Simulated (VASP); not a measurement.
## BeZn3Te4: single point with PBE

Crystal: BeZn3Te4.

```
CELL_PARAMETERS angstrom
6.05081 0.00000 0.00000
0.00000 6.05081 0.00000
-3.02540 -3.02540 6.03826
ATOMIC_POSITIONS crystal
Be 0.00000 0.00000 0.00000
Zn 0.75000 0.25000 0.50000
Zn 0.25000 0.75000 0.50000
Zn 0.50000 0.50000 0.00000
Te 0.64564 0.64564 0.76177
Te 0.11613 0.11613 0.76177
Te 0.35436 0.88387 0.23823
Te 0.88387 0.35436 0.23823
```

```yaml
Program: VASP 6.6.1
Task: single point
Functional: PBE
Potentials_or_basis: VASP PAW PBE potentials, release 64 (Be, Zn, Te)
Cutoff: 520 eV
k_mesh: 4 × 4 × 4
Occupations: gaussian, width 0.1 eV
Spin: no spin polarisation
Dipole_correction: no
Further_INCAR_settings: ALGO = Normal; EDIFF = 1e-06; NBANDS = 41
```

```yaml
Pressure: 0.1 GPa
Band_gap_on_the_k_mesh: 1.61 eV
```

Levels at points of the mesh, in eV from the valence-band top:
```
           k point  band 28  band 29  band 30  band 31  band 32  band 33  band 34  band 35
(0.00, 0.00, 0.00)    -2.07    -0.04     0.00     0.00     1.61     2.21     2.34     4.13
(0.50, 0.00, 0.00)    -1.67    -1.63    -1.01    -0.87     3.10     3.45     3.81     3.86
(0.50, 0.50, 0.00)    -0.94    -0.86    -0.78    -0.66     1.79     1.95     3.36     3.46
(0.00, 0.00, 0.50)    -1.42    -1.42    -1.15    -1.15     2.04     2.26     2.41     2.41
```

Wall time 110 s on 1 thread of AMD EPYC 7R13 Processor (Zen 3) (shared host), peak memory 0.37 GiB.

Caveat: spin-orbit coupling is left out, which moves the levels of the heavy elements. A k mesh can miss the band edges.
